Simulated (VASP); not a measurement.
# InP (F-43m) in VASP: notebook

InP is run at these levels: LDA; tasks: single point.

Everything below comes from runs of VASP 6.6.1. Logs are shortened: lines on timing, memory, paths and dates and some standing lists are left out, and cuts for length are marked.

### 1 The cell of the first run

Symmetry: F-43m, No. 216, cubic system. The conventional cell has a = 5.869 Å, b = 5.869 Å, c = 5.869 Å, α = 90.00°, β = 90.00°, γ = 90.00°. In (site symmetry -43m) has 4 P at 2.54 Å within 3.4 Å. Within 3.4 Å of P (site symmetry -43m) lie 4 In at 2.54 Å.

### 2 Single point, LDA

Input file INCAR:

```
ALGO = Normal
EDIFF = 1E-6
ENCUT = 500
GGA = CA
GGA_COMPAT = False
ISIF = 2
ISMEAR = 0
LASPH = True
LCHARG = False
LREAL = False
LWAVE = False
NBANDS = 16
NELM = 120
PREC = Accurate
SIGMA = 0.1
```

Input file KPOINTS:

```
k-points
0
Gamma
  6 6 6
```

Input file POSCAR:

```
InP
1.0
    0.0000000000      2.9345000000      2.9345000000
    2.9345000000      0.0000000000      2.9345000000
    2.9345000000      2.9345000000      0.0000000000
In P
1 1
Direct
    0.0000000000      0.0000000000      0.0000000000
    0.2500000000      0.2500000000      0.2500000000
```

Potentials or basis: VASP PAW LDA potentials, release 64 (In_d, P).

Started as:

```sh
$ cat potpaw_LDA.64/In_d/POTCAR potpaw_LDA.64/P/POTCAR > POTCAR
$ mpirun -np 1 vasp_std > vasp.out
```

OUTCAR:

```text
EDIFF = 1E-6
   ENCUT = 500
   GGA = CA
   ISIF = 2
   ISMEAR = 0
   LASPH = True
   LREAL = False
   NELM = 120
   PREC = Accurate

 ion  position               nearest neighbor table
   1  0.000  0.000  0.000-   2 2.54   2 2.54   2 2.54   2 2.54
   2  0.250  0.250  0.250-   1 2.54   1 2.54   1 2.54   1 2.54

  LATTYP: Found a face centered cubic cell.
 ALAT       =     5.8690000000

  Lattice vectors:

 A1 = (   0.0000000000,   2.9345000000,   2.9345000000)
 A2 = (   2.9345000000,   0.0000000000,   2.9345000000)
 A3 = (   2.9345000000,   2.9345000000,   0.0000000000)

Analysis of symmetry for initial positions (statically):
=====================================================================
 Subroutine PRICEL returns:
 Original cell was already a primitive cell.

 Routine SETGRP: Setting up the symmetry group for a
 face centered cubic supercell.

 Subroutine GETGRP returns: Found 24 space group operations
 (whereof 24 operations were pure point group operations)
 out of a pool of 48 trial point group operations.

The static configuration has the point symmetry T_d .

Analysis of symmetry for dynamics (positions and initial velocities):
=====================================================================
 Subroutine PRICEL returns:
 Original cell was already a primitive cell.

 Routine SETGRP: Setting up the symmetry group for a
 face centered cubic supercell.

 Subroutine GETGRP returns: Found 24 space group operations
 (whereof 24 operations were pure point group operations)
 out of a pool of 48 trial point group operations.

The dynamic configuration has the point symmetry T_d .

 Subroutine INISYM returns: Found 24 space group operations
 (whereof 24 operations are pure point group operations),
 and found     1 'primitive' translations

----------------------------------------------------------------------------------------

                                     Primitive cell

  volume of cell :      50.5397

  direct lattice vectors                    reciprocal lattice vectors
     0.000000000  2.934500000  2.934500000    -0.170386778  0.170386778  0.170386778
     2.934500000  0.000000000  2.934500000     0.170386778 -0.170386778  0.170386778
     2.934500000  2.934500000  0.000000000     0.170386778  0.170386778 -0.170386778

  length of vectors
     4.150009699  4.150009699  4.150009699     0.295118556  0.295118556  0.295118556

  position of ions in fractional coordinates (direct lattice)
[... 62 lines left out ...]
   ISTART =      0    job   : 0-new  1-cont  2-samecut
   ICHARG =      2    charge: 1-file 2-atom 10-const
   ISPIN  =      1    spin polarized calculation?
   LNONCOLLINEAR =      F non collinear calculations
   LSORBIT =      F    spin-orbit coupling
   LASPH  =      T    aspherical Exc in radial PAW
   ENCUT  =  500.0 eV  36.75 Ry    6.06 a.u.   7.57  7.57  7.57*2*pi/ulx,y,z
   NELM   =    120;   NELMIN=  2; NELMDL= -5     # of ELM steps
   EDIFF  = 0.1E-05   stopping-criterion for ELM
   LREAL  =      F    real-space projection
[... 7 lines left out ...]
   TEBEG  =    0.0;   TEEND  =   0.0 temperature during run
   PSTRESS=    0.0 pullay stress
   NELECT =      18.0000    total number of electrons
   NUPDOWN=      -1.0000    fix difference up-down
   EMIN   =  10.00;   EMAX   =-10.00  energy-range for DOS
   EFERMI =   0.00;   METHOD = LEGACY
   ISMEAR =     0;   SIGMA  =   0.10  broadening in eV -4-tet -1-fermi 0-gaus
   EFERMI_NEDOS =   21; number of points for ismear=-14 and -15
   IALGO  =     38    algorithm
   IMIX   =      4    mixing-type and parameters
     AMIX     =   0.40;   BMIX     =  1.00
     AMIX_MAG =   1.60;   BMIX_MAG =  1.00
  volume/ion in A,a.u.               =      25.27       170.53
  Fermi-wavevector in a.u.,A,eV,Ry     =   1.160437  2.192908 18.321795  1.346614
  Thomas-Fermi vector in A             =   2.297019
   LORBIT       =      0    0 simple, 1 ext, 2 COOP (PROOUT), +10 PAW based schemes
   GGA     = CA    functional components
   LHFCALC =     F    Hartree Fock is set to
   AEXX    =    0.0000 exact exchange contribution
   IVDW    =     0    specifies the selected vdW correction
   LEPSILON=     F    determine dielectric tensor
   LRPA    =     F    only Hartree local field effects (RPA)
 non-spin polarized calculation
 Gauss-broadening in eV      SIGMA  =   0.10
  energy-cutoff  :      500.00
  volume of cell :       50.54
 maximum number of plane-waves:      1303
   NGX = 15   NGY = 15   NGZ = 15

 number of electron      18.0000007 magnetization

 Free energy of the ion-electron system (eV)
  ---------------------------------------------------
  ext. energy  EPLUGINS =         0.00000000
  ---------------------------------------------------
  free energy    TOTEN  =        -9.65515326 eV

  energy without entropy =       -9.65515076  energy(sigma->0) =       -9.65515201

 E-fermi :   5.2239     XC(G=0):  -9.5916

 val. band max:        4.9709297751   @ k =   0.0000   0.0000   0.0000
 cond. band min:       5.4558854968   @ k =   0.0000   0.0000   0.0000
 fundamental gap:      0.4849557217
 Fermi energy:         5.2239488068

 k-point     1 :       0.0000    0.0000    0.0000
  band No.  band energies     occupation
      1      -9.2157      2.00000
      2      -9.2157      2.00000
      3      -9.2157      2.00000
      4      -9.0631      2.00000
      5      -9.0631      2.00000
      6      -6.5475      2.00000
[... 281 lines left out ...]
      3      -9.1191      2.00000
      4      -9.0923      2.00000
      5      -9.0413      2.00000
      6      -4.0801      2.00000
[... 8 lines left out ...]
     15      16.1693      0.00000
     16      16.8266      0.00000

------------------------ aborting loop because EDIFF is reached ----------------------------------------

  FORCE on cell =-STRESS in cart. coord.  units (eV):
  Direction    XX          YY          ZZ          XY          YZ          ZX
  --------------------------------------------------------------------------------------
  -------------------------------------------------------------------------------------
  Total       -0.4619916     -0.4619916     -0.4619916      0.0000000     -0.0000000      0.0000000
  in kB      -14.6457735    -14.6457735    -14.6457735      0.0000000     -0.0000000      0.0000000
  external PRESSURE =     -14.6457735 kB  Pullay stress =       0.0000000 kB

 VOLUME and BASIS-vectors are now :
 -----------------------------------------------------------------------------
  energy-cutoff  :      500.00
  volume of cell :       50.54
      direct lattice vectors                 reciprocal lattice vectors
     0.000000000  2.934500000  2.934500000    -0.170386778  0.170386778  0.170386778
     2.934500000  0.000000000  2.934500000     0.170386778 -0.170386778  0.170386778
     2.934500000  2.934500000  0.000000000     0.170386778  0.170386778 -0.170386778

 POSITION                                       TOTAL-FORCE (eV/Angst)
 -----------------------------------------------------------------------------------
      0.00000      0.00000      0.00000        -0.000000     -0.000000     -0.000000
      1.46725      1.46725      1.46725         0.000000      0.000000      0.000000
 -----------------------------------------------------------------------------------
    total drift:                                0.000000      0.000000     -0.000000

  FREE ENERGIE OF THE ION-ELECTRON SYSTEM (eV)
  ---------------------------------------------------
  free  energy   TOTEN  =        -9.6551532604 eV

  energy  without entropy=       -9.6551507566  energy(sigma->0) =       -9.65515201
```

stdout:

```text
POSCAR found type information on POSCAR InP
 POSCAR found :  2 types and       2 ions
 scaLAPACK will be used
 LDA part: xc-table for (Slater(with rela. corr.)+CA(PZ))
 , standard interpolation
 POSCAR, INCAR and KPOINTS ok, starting setup
 FFT: planning ... GRIDC
 FFT: planning ... GRID_SOFT
 FFT: planning ... GRID
 WAVECAR not read
 entering main loop
```

Wall time 11 s (1 thread of Intel Xeon (Emerald Rapids), shared host); peak memory 0.15 GiB.

What came out:

* Free energy: -9.6552 eV
* Pressure: -1.5 GPa
* Band gap on the k mesh: 0.48 eV

Caveat: semilocal functionals underestimate gaps, and a narrow one can read as zero; spin-orbit coupling is left out, which moves the levels of the heavy elements.

### 3 Single point, LDA

This run uses another cell than the first one, of 24.73 Å³/atom.

Input file INCAR:

```
PREC = Accurate
ENCUT = 500
EDIFF = 1E-6
ISMEAR = 0
SIGMA = 0.02
LREAL = False
LASPH = True
NELM = 120
ALGO = Normal
ISIF = 2
LWAVE = False
LCHARG = True
LELF = True
LVHAR = True
NBANDS = 16
GGA_COMPAT = False
```

Input file KPOINTS:

```
regular mesh
0
Gamma
  10 10 10
```

Input file POSCAR:

```
InP
1.0
    0.0000000000      2.9135453054      2.9135453054
    2.9135453054      0.0000000000      2.9135453054
    2.9135453054      2.9135453054      0.0000000000
In P
1 1
Direct
    0.0000000000      0.0000000000      0.0000000000
    0.2500000000      0.2500000000      0.2500000000
```

Potentials or basis: VASP PAW LDA potentials, release 64 (In_d, P).

Started as:

```sh
$ cat potpaw_LDA.64/In_d/POTCAR potpaw_LDA.64/P/POTCAR > POTCAR
$ mpirun -np 1 vasp_std > vasp.out
```

Wall time 43 s (1 thread of Intel Xeon 8481C, shared host); peak memory 0.17 GiB.

It converged, with:

- Free energy: -9.6742 eV
- Pressure: 0.0 GPa
- Band gap on the k mesh: 0.61 eV

Levels at points of the mesh, in eV from the valence-band top:
```
           k point  band 7  band 8  band 9  band 10  band 11  band 12
(0.00, 0.00, 0.00)    0.00    0.00    0.00     0.61     3.96     3.96
(0.50, 0.00, 0.00)   -5.92   -1.02   -1.02     1.37     4.71     4.71
(0.50, 0.50, 0.00)   -5.94   -2.42   -2.42     1.57     2.12     9.10
```

Caveat: semilocal functionals underestimate gaps, and a narrow one can read as zero; spin-orbit coupling is left out, which moves the levels of the heavy elements.
